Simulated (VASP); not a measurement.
A run of VASP 6.6.1 is set up as follows.

INCAR

```
SYSTEM = KF
PREC = Accurate
ENCUT = 600
EDIFF = 1E-6
ISMEAR = 0
SIGMA = 0.01
LREAL = .FALSE.
LASPH = .TRUE.
NELM = 120
ALGO = Normal
ISIF = 2
LWAVE = .FALSE.
LCHARG = .FALSE.
GGA = PE
NBANDS = 15
GGA_COMPAT = .FALSE.
```

KPOINTS

```
regular mesh
0
G
  5 5 5
  0 0 0
```

Contents of POSCAR:

```
KF
1.0
    0.0000000000      2.6718500000      2.6718500000
    2.6718500000      0.0000000000      2.6718500000
    2.6718500000      2.6718500000      0.0000000000
K F
1 1
Direct
    0.0000000000      0.0000000000      0.0000000000
    0.5000000000      0.5000000000      0.5000000000
```

Potentials or basis: VASP PAW PBE potentials, release 64 (K_sv, F).

The run is started by

```console
$ cat potpaw_PBE.64/K_sv/POTCAR potpaw_PBE.64/F/POTCAR > POTCAR
$ mpirun -np 1 vasp_std > vasp.out
```

**Question.** What does it give for the band gap on the k mesh?

**Answer.** 6.17 eV.

**Question.** Estimate the pressure.

**Answer.** 1.4 GPa.

A hybrid or GW would open this gap; PBE tends to underestimate it.

Run time: the PBE single point behind this (2 atoms in its input) took 10 s on one MPI rank of Intel Xeon 8481C. The host was shared with other jobs, which can slow a run.
